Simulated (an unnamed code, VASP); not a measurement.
## CoH4 in VASP and in the unnamed code

```
Co H
1.0
     2.51327    0.00000    0.00000
    -0.18933    2.50669    0.00000
    -0.36239   -0.37300    9.60307
Co H
2 8
Direct
  0.24818 0.22900 0.75005
  0.75182 0.77100 0.24995
  0.26461 0.74472 0.85636
  0.26833 0.78685 0.35630
  0.23531 0.75526 0.14362
  0.23163 0.71319 0.64373
  0.73539 0.25528 0.14364
  0.73167 0.21315 0.64370
  0.76469 0.24474 0.85638
  0.76837 0.28681 0.35627
```

Change from the starting cell: the structure that the rattled cell fell into.

Alike in both runs: task relaxation of cell and atoms; functional PBE; k mesh 6 × 6 × 2; occupations gaussian, width 0.1 eV; no spin polarisation.

```csv
,VASP,unnamed code
version,VASP 6.6.1,unnamed code
potentials or method,"VASP PAW PBE potentials, release 64 (Co_sv, H)","scalar-relativistic, plane waves, PAW"
plane-wave cutoff (eV),690,420
valence electrons in the cell,42,42
```

|  | VASP | unnamed code | unnamed code less VASP |
| --- | --- | --- | --- |
| gap on the k mesh at the Fermi level, each at its own relaxed structure (eV) | none | none | - |
| relaxed volume (Å³/atom) | 6.23 | 6.40 | +0.161 |
| relaxed length of the cell vector where the two differ most in proportion (Å) | 9.518 | 9.766 | +0.2482 |

A gap of «none» marks a metal or a gap that the smearing closes.

The k mesh is coarse, so the values compare programs but aren't converged.

Run times:

- unnamed code: 29 s of wall time on 1 thread of an Arm Neoverse V2, started by `dft run input.yaml --threads 1 --pin off --max-ram 2560MiB --backend cpu --events-out ev --progress --plain --runs-dir out`.

Each time is that of a single run on a host shared with other jobs, which can slow it. The unnamed code's time covers its whole relaxation, of 7 steps. The unnamed code was a development build.
